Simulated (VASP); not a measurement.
# Si4Mo (Im-3m) in VASP: single point with PBE

Aim: the single point of Si4Mo with PBE.

All numbers are computed with VASP 6.6.1; they aren't measurements. Logs are shortened: lines on timing, memory, paths and dates and some standing lists are left out, and cuts for length are marked.

## Step 1: The cell of the first run

Symmetry: Im-3m, No. 229, cubic system. The conventional cell has a = 5.601 Å, b = 5.601 Å, c = 5.601 Å, α = 90.00°, β = 90.00°, γ = 90.00°. Si (site symmetry -3m) has 2 Mo at 2.43 Å and 6 Si at 2.80 Å within 3.2 Å. Mo (site symmetry m-3m) has 8 Si at 2.43 Å within 3.2 Å.

The cell was generated, and may not be a known phase.

## Step 2: Single point, PBE

File INCAR:

```
SYSTEM = Si4Mo
ALGO = Normal ; EDIFF = 1E-6
ENCUT = 500 ; GGA = PE
GGA_COMPAT = .FALSE. ; ISIF = 2
ISMEAR = 0 ; LASPH = .TRUE.
LCHARG = .FALSE. ; LREAL = .FALSE.
LWAVE = .FALSE. ; NBANDS = 23
NELM = 120 ; PREC = Accurate
SIGMA = 0.2
```

File KPOINTS:

```
k-points
0
G
  4 4 4
  0 0 0
```

File POSCAR:

```
Si4Mo
1.0
   -2.8002505234      2.8002505234      2.8002505234
    2.8002505234     -2.8002505234      2.8002505234
    2.8002505234      2.8002505234     -2.8002505234
Si Mo
4 1
Direct
    0.5000000000      0.5000000000      0.5000000000
    0.0000000000      0.0000000000      0.5000000000
    0.0000000000      0.5000000000      0.0000000000
    0.5000000000      0.0000000000      0.0000000000
    0.0000000000      0.0000000000      0.0000000000
```

Potentials or basis: VASP PAW PBE potentials, release 64 (Si, Mo_sv).

Started as:

```sh
$ cat potpaw_PBE.64/Si/POTCAR potpaw_PBE.64/Mo_sv/POTCAR > POTCAR
$ mpirun -np 1 vasp_std > vasp.out
```

OUTCAR:

```text
SYSTEM = Si4Mo
   EDIFF = 1E-6
   ENCUT = 500
   GGA = PE
   ISIF = 2
   ISMEAR = 0
   LASPH = .TRUE.
   LREAL = .FALSE.
   NELM = 120
   PREC = Accurate

 ion  position               nearest neighbor table
   1  0.500  0.500  0.500-   5 2.43   5 2.43   4 2.80   2 2.80   4 2.80   3 2.80   2 2.80   3 2.80

   2  0.000  0.000  0.500-   5 2.43   5 2.43   4 2.80   1 2.80   3 2.80   3 2.80   4 2.80   1 2.80

   3  0.000  0.500  0.000-   5 2.43   5 2.43   4 2.80   1 2.80   2 2.80   2 2.80   1 2.80   4 2.80

   4  0.500  0.000  0.000-   5 2.43   5 2.43   3 2.80   1 2.80   1 2.80   2 2.80   2 2.80   3 2.80

   5  0.000  0.000  0.000-   1 2.43   2 2.43   3 2.43   4 2.43   2 2.43   3 2.43   4 2.43   1 2.43

  LATTYP: Found a body centered cubic cell.
 ALAT       =     5.6005010468

  Lattice vectors:

 A1 = (  -2.8002505234,   2.8002505234,   2.8002505234)
 A2 = (   2.8002505234,  -2.8002505234,   2.8002505234)
 A3 = (   2.8002505234,   2.8002505234,  -2.8002505234)

Analysis of symmetry for initial positions (statically):
=====================================================================
 Subroutine PRICEL returns:
 Original cell was already a primitive cell.

 Routine SETGRP: Setting up the symmetry group for a
 body centered cubic supercell.

 Subroutine GETGRP returns: Found 48 space group operations
 (whereof 48 operations were pure point group operations)
 out of a pool of 48 trial point group operations.

The static configuration has the point symmetry O_h .

Analysis of symmetry for dynamics (positions and initial velocities):
=====================================================================
 Subroutine PRICEL returns:
 Original cell was already a primitive cell.

 Routine SETGRP: Setting up the symmetry group for a
 body centered cubic supercell.

 Subroutine GETGRP returns: Found 48 space group operations
 (whereof 48 operations were pure point group operations)
 out of a pool of 48 trial point group operations.

The dynamic configuration has the point symmetry O_h .

 Subroutine INISYM returns: Found 48 space group operations
 (whereof 48 operations are pure point group operations),
 and found     1 'primitive' translations

----------------------------------------------------------------------------------------

                                     Primitive cell

  volume of cell :      87.8316

  direct lattice vectors                    reciprocal lattice vectors
    -2.800250523  2.800250523  2.800250523     0.000000000  0.178555453  0.178555453
     2.800250523 -2.800250523  2.800250523     0.178555453  0.000000000  0.178555453
     2.800250523  2.800250523 -2.800250523     0.178555453  0.178555453  0.000000000

  length of vectors
     4.850176180  4.850176180  4.850176180     0.252515543  0.252515543  0.252515543

  position of ions in fractional coordinates (direct lattice)
     0.500000000  0.500000000  0.500000000
     0.000000000  0.000000000  0.500000000
     0.000000000  0.500000000  0.000000000
     0.500000000  0.000000000  0.000000000
     0.000000000  0.000000000  0.000000000

  ion indices of the primitive-cell ions
   primitive index   ion index
                 1           1
                 2           2
                 3           3
                 4           4
                 5           5

----------------------------------------------------------------------------------------

 KPOINTS: k-points

Automatic generation of k-mesh.
 Grid dimensions read from file:
 generate k-points for:    4    4    4

 Generating k-lattice:

  Cartesian coordinates                     Fractional coordinates (reciprocal lattice)
     0.000000000  0.044638863  0.044638863     0.250000000  0.000000000  0.000000000
     0.044638863  0.000000000  0.044638863     0.000000000  0.250000000  0.000000000
     0.044638863  0.044638863  0.000000000     0.000000000  0.000000000  0.250000000

  Length of vectors
     0.063128886  0.063128886  0.063128886

  Shift w.r.t. Gamma in fractional coordinates (k-lattice)
     0.000000000  0.000000000  0.000000000

 Subroutine IBZKPT returns following result:
 ===========================================

 Found      8 irreducible k-points:

 Following reciprocal coordinates:
            Coordinates               Weight
  0.000000  0.000000  0.000000      1.000000
  0.250000  0.000000  0.000000     12.000000
  0.500000  0.000000  0.000000      6.000000
  0.250000  0.250000  0.000000     24.000000
  0.250000  0.250000  0.250000      2.000000
 -0.250000  0.250000  0.250000      6.000000
  0.500000  0.500000  0.250000     12.000000
  0.500000  0.500000  0.500000      1.000000
   k-points           NKPTS =      8   k-points in BZ     NKDIM =      8   number of bands    NBANDS=     23
   number of dos      NEDOS =    301   number of ions     NIONS =      5
   total plane-waves  NPLWV =  46656
   dimension x,y,z NGX =    36 NGY =   36 NGZ =   36
   dimension x,y,z NGXF=    72 NGYF=   72 NGZF=   72
   ions per type =               4   1
   NGX,Y,Z   is equivalent  to a cutoff of  12.34, 12.34, 12.34 a.u.
   NGXF,Y,Z  is equivalent  to a cutoff of  24.68, 24.68, 24.68 a.u.
 SYSTEM =  Si4Mo
   PREC   = accura    normal or accurate (medium, high low for compatibility)
   ISTART =      0    job   : 0-new  1-cont  2-samecut
   ICHARG =      2    charge: 1-file 2-atom 10-const
   ISPIN  =      1    spin polarized calculation?
   LNONCOLLINEAR =      F non collinear calculations
   LSORBIT =      F    spin-orbit coupling
   LASPH  =      T    aspherical Exc in radial PAW
   ENCUT  =  500.0 eV  36.75 Ry    6.06 a.u.   8.84  8.84  8.84*2*pi/ulx,y,z
   NELM   =    120;   NELMIN=  2; NELMDL= -5     # of ELM steps
   EDIFF  = 0.1E-05   stopping-criterion for ELM
   LREAL  =      F    real-space projection
   EDIFFG = 0.1E-04   stopping-criterion for IOM
   NSW    =      0    number of steps for IOM
   IBRION =     -1    ionic relax: 0-MD 1-quasi-New 2-CG
   NFREE  =      0    steps in history (QN), initial steepest desc. (CG)
   ISIF   =      2    stress and relaxation
   ISYM   =      2    0-nonsym 1-usesym 2-fastsym
   POTIM  = 0.5000    time-step for ionic-motion
   TEBEG  =    0.0;   TEEND  =   0.0 temperature during run
   PSTRESS=    0.0 pullay stress
   NELECT =      30.0000    total number of electrons
   NUPDOWN=      -1.0000    fix difference up-down
   EMIN   =  10.00;   EMAX   =-10.00  energy-range for DOS
   EFERMI =   0.00;   METHOD = LEGACY
   ISMEAR =     0;   SIGMA  =   0.20  broadening in eV -4-tet -1-fermi 0-gaus
   EFERMI_NEDOS =   21; number of points for ismear=-14 and -15
   IALGO  =     38    algorithm
   IMIX   =      4    mixing-type and parameters
     AMIX     =   0.40;   BMIX     =  1.00
     AMIX_MAG =   1.60;   BMIX_MAG =  1.00
  volume/ion in A,a.u.               =      17.57       118.54
  Fermi-wavevector in a.u.,A,eV,Ry     =   1.144366  2.162539 17.817837  1.309574
  Thomas-Fermi vector in A             =   2.281058
   LORBIT       =      0    0 simple, 1 ext, 2 COOP (PROOUT), +10 PAW based schemes
   GGA     = PE    functional components
   LHFCALC =     F    Hartree Fock is set to
   AEXX    =    0.0000 exact exchange contribution
   IVDW    =     0    specifies the selected vdW correction
   LEPSILON=     F    determine dielectric tensor
   LRPA    =     F    only Hartree local field effects (RPA)
 non-spin polarized calculation
 Gauss-broadening in eV      SIGMA  =   0.20
  energy-cutoff  :      500.00
  volume of cell :       87.83
 maximum number of plane-waves:      2243
   NGX = 17   NGY = 17   NGZ = 17

 number of electron      29.9999997 magnetization

 Free energy of the ion-electron system (eV)
  ---------------------------------------------------
  ext. energy  EPLUGINS =         0.00000000
  ---------------------------------------------------
  free energy    TOTEN  =       -31.15506949 eV

  energy without entropy =      -31.09817877  energy(sigma->0) =      -31.12662413

 E-fermi :   8.3288     XC(G=0): -10.6134

 val. band max:        8.2349097429   @ k =  -0.2500   0.2500   0.2500
 cond. band min:       8.3405486352   @ k =   0.5000   0.0000   0.0000
 fundamental gap:      0.1056388923
 Fermi energy:         8.3287786363

 k-point     1 :       0.0000    0.0000    0.0000
  band No.  band energies     occupation
      1     -52.8230      2.00000
      2     -27.0766      2.00000
      3     -27.0766      2.00000
      4     -27.0766      2.00000
      5      -3.7789      2.00000
      6       1.3716      2.00000
[... 15 lines left out ...]
     22      11.6254      0.00000
     23      13.0243      0.00000

 k-point     2 :       0.2500    0.0000    0.0000
  band No.  band energies     occupation
      1     -52.8228      2.00000
      2     -27.0806      2.00000
      3     -27.0784      2.00000
      4     -27.0765      2.00000
      5      -3.1933      2.00000
      6       0.4873      2.00000
[... 15 lines left out ...]
     22      12.9965      0.00000
     23      13.6154      0.00000

 k-point     3 :       0.5000    0.0000    0.0000
  band No.  band energies     occupation
      1     -52.8226      2.00000
      2     -27.0846      2.00000
      3     -27.0803      2.00000
      4     -27.0765      2.00000
      5      -1.8420      2.00000
      6      -1.2354      2.00000
[... 15 lines left out ...]
     22      12.7312      0.00000
     23      13.2340      0.00000

 k-point     4 :       0.2500    0.2500    0.0000
  band No.  band energies     occupation
      1     -52.8226      2.00000
      2     -27.0834      2.00000
      3     -27.0805      2.00000
      4     -27.0776      2.00000
      5      -2.0998      2.00000
      6      -0.2005      2.00000
[... 15 lines left out ...]
     22      12.9677      0.00000
     23      13.2057      0.00000

 k-point     5 :       0.2500    0.2500    0.2500
  band No.  band energies     occupation
      1     -52.8226      2.00000
      2     -27.0806      2.00000
      3     -27.0806      2.00000
      4     -27.0806      2.00000
      5      -0.7814      2.00000
      6      -0.5504      2.00000
[... 15 lines left out ...]
     22      11.8366      0.00000
     23      12.8704      0.00000

 k-point     6 :      -0.2500    0.2500    0.2500
  band No.  band energies     occupation
      1     -52.8226      2.00000
      2     -27.0806      2.00000
      3     -27.0804      2.00000
      4     -27.0804      2.00000
      5      -2.6131      2.00000
      6       0.4114      2.00000
[... 15 lines left out ...]
     22      13.1570      0.00000
     23      14.3519      0.00000

 k-point     7 :       0.5000    0.5000    0.2500
  band No.  band energies     occupation
      1     -52.8225      2.00000
      2     -27.0844      2.00000
      3     -27.0823      2.00000
      4     -27.0804      2.00000
      5      -1.2375      2.00000
      6      -0.8318      2.00000
[... 15 lines left out ...]
     22      13.7491      0.00000
     23      14.0176      0.00000

 k-point     8 :       0.5000    0.5000    0.5000
  band No.  band energies     occupation
      1     -52.8223      2.00000
      2     -27.0842      2.00000
      3     -27.0842      2.00000
      4     -27.0842      2.00000
      5      -0.1523      2.00000
      6      -0.1523      2.00000
[... 15 lines left out ...]
     22      12.9959      0.00000
     23      15.5797      0.00000

------------------------ aborting loop because EDIFF is reached ----------------------------------------

  FORCE on cell =-STRESS in cart. coord.  units (eV):
  Direction    XX          YY          ZZ          XY          YZ          ZX
  --------------------------------------------------------------------------------------
  -------------------------------------------------------------------------------------
  Total        0.1303418      0.1303418      0.1303418      0.0000000      0.0000000     -0.0000000
  in kB        2.3776269      2.3776269      2.3776269      0.0000000      0.0000000     -0.0000000
  external PRESSURE =       2.3776269 kB  Pullay stress =       0.0000000 kB

 VOLUME and BASIS-vectors are now :
 -----------------------------------------------------------------------------
  energy-cutoff  :      500.00
  volume of cell :       87.83
      direct lattice vectors                 reciprocal lattice vectors
    -2.800250523  2.800250523  2.800250523     0.000000000  0.178555453  0.178555453
     2.800250523 -2.800250523  2.800250523     0.178555453  0.000000000  0.178555453
     2.800250523  2.800250523 -2.800250523     0.178555453  0.178555453  0.000000000

 POSITION                                       TOTAL-FORCE (eV/Angst)
 -----------------------------------------------------------------------------------
      1.40013      1.40013      1.40013        -0.000000      0.000000      0.000000
      1.40013      1.40013     -1.40013         0.000000     -0.000000      0.000000
      1.40013     -1.40013      1.40013         0.000000     -0.000000     -0.000000
     -1.40013      1.40013      1.40013        -0.000000      0.000000      0.000000
      0.00000      0.00000      0.00000        -0.000000      0.000000     -0.000000
 -----------------------------------------------------------------------------------
    total drift:                               -0.000000     -0.000000     -0.000000

  FREE ENERGIE OF THE ION-ELECTRON SYSTEM (eV)
  ---------------------------------------------------
  free  energy   TOTEN  =       -31.1550694862 eV

  energy  without entropy=      -31.0981787688  energy(sigma->0) =      -31.12662413
```

It took 15 s on 1 thread of Intel Xeon (Emerald Rapids), shared host; peak memory 0.2 GiB.

What came out:

```yaml
Free_energy: -31.1551 eV
Pressure: 0.2 GPa
Band_gap_on_the_k_mesh: zero (bands 15 and 16 overlap by 3.38 eV)
```

Caveat: the k points lie up to 0.40 Å⁻¹ apart, too coarse for converged energies and pressures of a metal.

The gap in the log of VASP goes by the Fermi energy; the results here count the filled bands.